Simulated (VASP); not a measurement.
# Li12B4N7 (a cell with a defect) in VASP: electric field gradients with PBE

Aim: the electric field gradients of Li12B4N7 (a cell with a defect) with PBE.

Program: VASP 6.6.1. These are calculated values, not measurements. Logs are shortened: lines on timing, memory, paths and dates and some standing lists are left out, and cuts for length are marked.

### Step 1. The cell of the first run

The cell holds a defect, 23 atoms: a = 7.016 Å, b = 7.016 Å, c = 6.567 Å, α = 62.09°, β = 62.09°, γ = 55.81°.

### Step 2. Electric field gradients, PBE

INCAR

```
SYSTEM = Li12B4N7
  PREC = Accurate
  ENCUT = 650
  EDIFF = 1E-8
  ISMEAR = -1
  SIGMA = 0.01
  LREAL = .FALSE.
  LASPH = .TRUE.
  NELM = 120
  ALGO = Normal
  ISIF = 2
  LWAVE = .FALSE.
  LCHARG = .FALSE.
  GGA = PE
  LEFG = .TRUE.
  NELECT = 80.0
  ISYM = 0
  NBANDS = 58
  GGA_COMPAT = .FALSE.
```

KPOINTS

```
regular mesh
0
G
  3 3 3
  0 0 0
```

POSCAR

```
Li12B4N7
1.0
    0.0000000000      4.6435000000      5.2592000000
    4.6435000000      0.0000000000      5.2592000000
    4.6435000000      4.6435000000      0.0000000000
Li B N
12 4 7
Direct
    0.2500000000      0.2500000000      0.7500000000
    0.7500000000      0.7500000000      0.2500000000
    0.0000000000      0.0000000000      0.5000000000
    0.5000000000      0.5000000000      0.0000000000
    0.3750000000      0.8750000000      0.1250000000
    0.8750000000      0.3750000000      0.6250000000
    0.6250000000      0.1250000000      0.8750000000
    0.1250000000      0.6250000000      0.3750000000
    0.8750000000      0.3750000000      0.1250000000
    0.3750000000      0.8750000000      0.6250000000
    0.1250000000      0.6250000000      0.8750000000
    0.6250000000      0.1250000000      0.3750000000
    0.0000000000      0.0000000000      0.0000000000
    0.5000000000      0.5000000000      0.5000000000
    0.2500000000      0.2500000000      0.2500000000
    0.7500000000      0.7500000000      0.7500000000
    0.5000000000      0.5000000000      0.7038000000
    0.4538000000      0.0462000000      0.2500000000
    0.9538000000      0.5462000000      0.7500000000
    0.0000000000      0.0000000000      0.7962000000
    0.5000000000      0.5000000000      0.2962000000
    0.0462000000      0.4538000000      0.2500000000
    0.5462000000      0.9538000000      0.7500000000
```

Potentials or basis: VASP PAW PBE potentials, release 64 (Li_sv, B, N).

Command:

```
cat potpaw_PBE.64/Li_sv/POTCAR potpaw_PBE.64/B/POTCAR potpaw_PBE.64/N/POTCAR > POTCAR
mpirun -np 1 vasp_std > vasp.out
```

OUTCAR:

```text
SYSTEM = Li12B4N7
   PREC = Accurate
   ENCUT = 650
   EDIFF = 1E-8
   ISMEAR = -1
   LREAL = .FALSE.
   LASPH = .TRUE.
   NELM = 120
   ISIF = 2
   GGA = PE
   NELECT = 80.0
   ISYM = 0

 ion  position               nearest neighbor table
   1  0.250  0.250  0.750-  19 1.95  23 1.95
   2  0.750  0.750  0.250-  18 1.95  22 1.95
   3  0.000  0.000  0.500-  20 1.95
   4  0.500  0.500  0.000-  17 1.95  21 1.95
   5  0.375  0.875  0.125-  18 2.13  21 2.13  23 2.13
   6  0.875  0.375  0.625-  17 2.13  19 2.13  20 2.13  22 2.13
   7  0.625  0.125  0.875-  17 2.13  18 2.13  20 2.13  23 2.13
   8  0.125  0.625  0.375-  19 2.13  21 2.13  22 2.13
   9  0.875  0.375  0.125-  19 2.13  21 2.13  22 2.13
  10  0.375  0.875  0.625-  17 2.13  18 2.13  20 2.13  23 2.13
  11  0.125  0.625  0.875-  17 2.13  19 2.13  20 2.13  22 2.13
  12  0.625  0.125  0.375-  18 2.13  21 2.13  23 2.13
  13  0.000  0.000  0.000-  20 1.34
  14  0.500  0.500  0.500-  17 1.34  21 1.34
  15  0.250  0.250  0.250-  18 1.34  22 1.34
  16  0.750  0.750  0.750-  19 1.34  23 1.34
  17  0.500  0.500  0.704-  14 1.34   4 1.95   7 2.13  10 2.13  11 2.13   6 2.13
  18  0.454  0.046  0.250-  15 1.34   2 1.95   7 2.13  10 2.13  12 2.13   5 2.13
  19  0.954  0.546  0.750-  16 1.34   1 1.95   8 2.13   9 2.13  11 2.13   6 2.13
  20  0.000  0.000  0.796-  13 1.34   3 1.95   7 2.13  10 2.13  11 2.13   6 2.13
  21  0.500  0.500  0.296-  14 1.34   4 1.95   8 2.13   9 2.13  12 2.13   5 2.13
  22  0.046  0.454  0.250-  15 1.34   2 1.95   8 2.13   9 2.13  11 2.13   6 2.13
  23  0.546  0.954  0.750-  16 1.34   1 1.95   7 2.13  10 2.13  12 2.13   5 2.13

IMPORTANT INFORMATION: All symmetrisations will be switched off!
NOSYMM: (Re-)initialisation of all symmetry stuff for point group C_1.

----------------------------------------------------------------------------------------

                                     Primitive cell

  volume of cell :     226.7987

  direct lattice vectors                    reciprocal lattice vectors
     0.000000000  4.643500000  5.259200000    -0.107677399  0.107677399  0.095071494
     4.643500000  0.000000000  5.259200000     0.107677399 -0.107677399  0.095071494
     4.643500000  4.643500000  0.000000000     0.107677399  0.107677399 -0.095071494

  length of vectors
     7.015787688  7.015787688  6.566900677     0.179520008  0.179520008  0.179520008

  position of ions in fractional coordinates (direct lattice)
     0.250000000  0.250000000  0.750000000
     0.750000000  0.750000000  0.250000000
     0.000000000  0.000000000  0.500000000
     0.500000000  0.500000000  0.000000000
     0.375000000  0.875000000  0.125000000
     0.875000000  0.375000000  0.625000000
[... 15 lines left out ...]
     0.046200000  0.453800000  0.250000000
     0.546200000  0.953800000  0.750000000

  ion indices of the primitive-cell ions
   primitive index   ion index
                 1           1
                 2           2
                 3           3
                 4           4
                 5           5
                 6           6
[... 15 lines left out ...]
                22          22
                23          23

----------------------------------------------------------------------------------------

 KPOINTS: regular mesh

Automatic generation of k-mesh.
 Grid dimensions read from file:
 generate k-points for:    3    3    3

 Generating k-lattice:

  Cartesian coordinates                     Fractional coordinates (reciprocal lattice)
    -0.035892466  0.035892466  0.031690498     0.333333333  0.000000000  0.000000000
     0.035892466 -0.035892466  0.031690498     0.000000000  0.333333333  0.000000000
     0.035892466  0.035892466 -0.031690498     0.000000000  0.000000000  0.333333333

  Length of vectors
     0.059840003  0.059840003  0.059840003

  Shift w.r.t. Gamma in fractional coordinates (k-lattice)
     0.000000000  0.000000000  0.000000000

 Subroutine IBZKPT returns following result:
[... 41 lines left out ...]
   NSW    =      0    number of steps for IOM
   IBRION =     -1    ionic relax: 0-MD 1-quasi-New 2-CG
   NFREE  =      0    steps in history (QN), initial steepest desc. (CG)
   ISIF   =      2    stress and relaxation
   ISYM   =      0    0-nonsym 1-usesym 2-fastsym
   POTIM  = 0.5000    time-step for ionic-motion
   TEBEG  =    0.0;   TEEND  =   0.0 temperature during run
   PSTRESS=    0.0 pullay stress
   NELECT =      80.0000    total number of electrons
   NUPDOWN=      -1.0000    fix difference up-down
   EMIN   =  10.00;   EMAX   =-10.00  energy-range for DOS
   EFERMI =   0.00;   METHOD = LEGACY
   ISMEAR =    -1;   SIGMA  =   0.01  broadening in eV -4-tet -1-fermi 0-gaus
   EFERMI_NEDOS =   21; number of points for ismear=-14 and -15
   IALGO  =     38    algorithm
   IMIX   =      4    mixing-type and parameters
     AMIX     =   0.40;   BMIX     =  1.00
     AMIX_MAG =   1.60;   BMIX_MAG =  1.00
  volume/ion in A,a.u.               =       9.86        66.54
  Fermi-wavevector in a.u.,A,eV,Ry     =   1.156710  2.185866 18.204308  1.337979
  Thomas-Fermi vector in A             =   2.293328
   LORBIT       =      0    0 simple, 1 ext, 2 COOP (PROOUT), +10 PAW based schemes
   GGA     = PE    functional components
   LHFCALC =     F    Hartree Fock is set to
   AEXX    =    0.0000 exact exchange contribution
   IVDW    =     0    specifies the selected vdW correction
   LEPSILON=     F    determine dielectric tensor
   LRPA    =     F    only Hartree local field effects (RPA)
 non-spin polarized calculation
  energy-cutoff  :      650.00
  volume of cell :      226.80
 maximum number of plane-waves:      8609
 NGX is ok and might be reduce to    60
   NGX = 29   NGY = 29   NGZ = 27

 number of electron      80.0000025 magnetization

 Free energy of the ion-electron system (eV)
  ---------------------------------------------------
  ext. energy  EPLUGINS =         0.00000000
  ---------------------------------------------------
  free energy    TOTEN  =      -131.21620899 eV

  energy without entropy =     -131.20692476  energy(sigma->0) =     -131.21156687

 E-fermi :   1.1516     XC(G=0):  -9.0418

 val. band max:        1.1449886276   @ k =   0.3333   0.3333  -0.3333
 cond. band min:       1.1593798031   @ k =   0.0000   0.0000   0.0000
 fundamental gap:      0.0143911756
 Fermi energy:         1.1515579564

 k-point     1 :       0.0000    0.0000    0.0000
  band No.  band energies     occupation
      1     -43.6588      2.00000
      2     -42.2108      2.00000
      3     -42.2016      2.00000
      4     -42.1885      2.00000
      5     -42.1859      2.00000
      6     -42.1169      2.00000
[... 759 lines left out ...]
     51       8.2256      0.00000
     52       8.3912      0.00000
 [bands above 52 left out]

------------------------ aborting loop because EDIFF is reached ----------------------------------------

  FORCE on cell =-STRESS in cart. coord.  units (eV):
  Direction    XX          YY          ZZ          XY          YZ          ZX
  --------------------------------------------------------------------------------------
  -------------------------------------------------------------------------------------
  Total      -15.4743747    -15.4743729    -15.1669572     -3.1568608     -0.0002822     -0.0002773
  in kB     -109.3158431   -109.3158301   -107.1441497    -22.3010565     -0.0019937     -0.0019587
  external PRESSURE =    -108.5919410 kB  Pullay stress =       0.0000000 kB

 VOLUME and BASIS-vectors are now :
 -----------------------------------------------------------------------------
  energy-cutoff  :      650.00
  volume of cell :      226.80
      direct lattice vectors                 reciprocal lattice vectors
     0.000000000  4.643500000  5.259200000    -0.107677399  0.107677399  0.095071494
     4.643500000  0.000000000  5.259200000     0.107677399 -0.107677399  0.095071494
     4.643500000  4.643500000  0.000000000     0.107677399  0.107677399 -0.095071494

 POSITION                                       TOTAL-FORCE (eV/Angst)
 -----------------------------------------------------------------------------------
      4.64350      4.64350      2.62960        -0.083725     -0.083724      0.072116
      4.64350      4.64350      7.88880        -0.083723     -0.083723     -0.072116
      2.32175      2.32175      0.00000         0.268961      0.268962     -0.000040
      2.32175      2.32175      5.25920        -0.050274     -0.050273     -0.000003
      4.64350      2.32175      6.57400        -0.441480      0.176895      0.271289
      4.64350      6.96525      6.57400         0.112464      0.076719     -0.105479
[... 15 lines left out ...]
      3.26810      1.37540      2.62960         0.359133     -0.446275     -0.275895
      7.91160      6.01890      7.88880         0.359128     -0.446275      0.275890
 -----------------------------------------------------------------------------------
    total drift:                                0.000041      0.000015      0.000060

  FREE ENERGIE OF THE ION-ELECTRON SYSTEM (eV)
  ---------------------------------------------------
  free  energy   TOTEN  =      -131.2162089935 eV

  energy  without entropy=     -131.2069247559  energy(sigma->0) =     -131.21156687

 Electric field gradients (V/A^2)
---------------------------------------------------------------------
 ion       V_xx      V_yy      V_zz      V_xy      V_xz      V_yz
---------------------------------------------------------------------
   1      -0.428    -0.428     0.856     2.460    -0.125    -0.125
   2      -0.428    -0.428     0.856     2.460     0.125     0.125
   3      -0.179    -0.179     0.358    -1.448    -0.000    -0.000
   4      -0.636    -0.636     1.272    -2.347    -0.000    -0.000
   5       0.333    -0.202    -0.131    -0.669    -0.791     0.563
   6       0.330    -0.105    -0.225    -0.050     0.118    -0.050
[... 15 lines left out ...]
  22      -7.183   -12.449    19.633    28.879     4.880    -3.178
  23      -7.183   -12.449    19.632    28.880    -4.879     3.179
---------------------------------------------------------------------

 Electric field gradients after diagonalization (V/A^2)
 (convention: |V_zz| > |V_xx| > |V_yy|)
----------------------------------------------------------------------
 ion       V_xx      V_yy      V_zz     asymmetry (V_yy - V_xx)/ V_zz
----------------------------------------------------------------------
   1       2.057     0.830    -2.887       0.425
   2       2.057     0.830    -2.887       0.425
   3       1.269     0.358    -1.627       0.560
   4       1.711     1.272    -2.983       0.147
   5      -0.750    -0.651     1.402       0.071
   6      -0.260    -0.102     0.362       0.434
[... 15 lines left out ...]
  22      21.213    18.141   -39.354       0.078
  23      21.213    18.142   -39.355       0.078
----------------------------------------------------------------------

           NMR quadrupolar parameters

 Cq : quadrupolar parameter    Cq=e*Q*V_zz/h
 eta: asymmetry parameters     (V_yy - V_xx)/ V_zz
 Q  : nuclear electric quadrupole moment in mb (millibarn)
----------------------------------------------------------------------
 ion       Cq(MHz)       eta       Q (mb)
----------------------------------------------------------------------
   1      -0.007       0.425       1.000
   2      -0.007       0.425       1.000
   3      -0.004       0.560       1.000
   4      -0.007       0.147       1.000
   5       0.003       0.071       1.000
   6       0.001       0.434       1.000
[... 15 lines left out ...]
  22      -0.095       0.078       1.000
  23      -0.095       0.078       1.000
----------------------------------------------------------------------
```

Wall time 20 min (1 thread of Intel Xeon 8259CL, shared host); peak memory 0.57 GiB.

What came out:

- Free energy: -131.2162 eV
- Largest force: 2.111 eV/Å
- Largest electric field gradient by atom: Li -2.9, -1.6, -3.0, +1.4, +0.4 (each value once); B -40.3, -46.1, -45.5 (each value once); N +45.4, -39.4, -56.2, -34.9 (each value once) V/Å²

Forces on the atoms (eV/Å):
```
Li  -0.084 -0.084  0.072
Li  -0.084 -0.084 -0.072
Li   0.269  0.269  0.000
Li  -0.050 -0.050  0.000
Li  -0.441  0.177  0.271
Li   0.112  0.077 -0.105
Li   0.112  0.077  0.105
Li  -0.441  0.177 -0.271
Li   0.177 -0.441  0.271
Li   0.077  0.112 -0.105
Li   0.077  0.112  0.105
Li   0.177 -0.441 -0.271
B   -1.196 -1.196  0.000
B    0.156  0.156  0.000
B    0.031  0.031  0.136
B    0.031  0.031 -0.136
N    0.247  0.247  0.000
N   -0.446  0.359 -0.276
N   -0.446  0.359  0.276
N    1.493  1.493  0.000
N   -0.487 -0.487  0.000
N    0.359 -0.446 -0.276
N    0.359 -0.446  0.276
```

Electric field gradients, principal values (V/Å²):
```tsv
atom	least	middle	greatest (by size)
1 Li	0.830	2.057	-2.887
2 Li	0.830	2.057	-2.887
3 Li	0.358	1.269	-1.627
4 Li	1.272	1.711	-2.983
5 Li	-0.651	-0.750	1.402
6 Li	-0.102	-0.260	0.362
7 Li	-0.102	-0.260	0.362
8 Li	-0.652	-0.750	1.402
9 Li	-0.651	-0.750	1.402
10 Li	-0.102	-0.260	0.362
11 Li	-0.102	-0.260	0.362
12 Li	-0.652	-0.750	1.402
13 B	19.195	21.120	-40.314
14 B	22.423	23.682	-46.105
15 B	21.971	23.560	-45.531
16 B	21.971	23.560	-45.531
17 N	-9.303	-36.103	45.406
18 N	18.141	21.213	-39.354
19 N	18.142	21.213	-39.355
20 N	26.787	29.439	-56.225
21 N	6.806	28.102	-34.908
22 N	18.141	21.213	-39.354
23 N	18.142	21.213	-39.355
```

Caveat: the k points lie up to 0.38 Å⁻¹ apart; the cell carries a net charge on a neutralising background, which shifts energy and pressure; the cell is charged against a uniform background, so pressure and absolute levels hang on convention; without QUAD_EFG the Cq values of the log hold for a quadrupole moment of 1 mb, not for the nuclei.
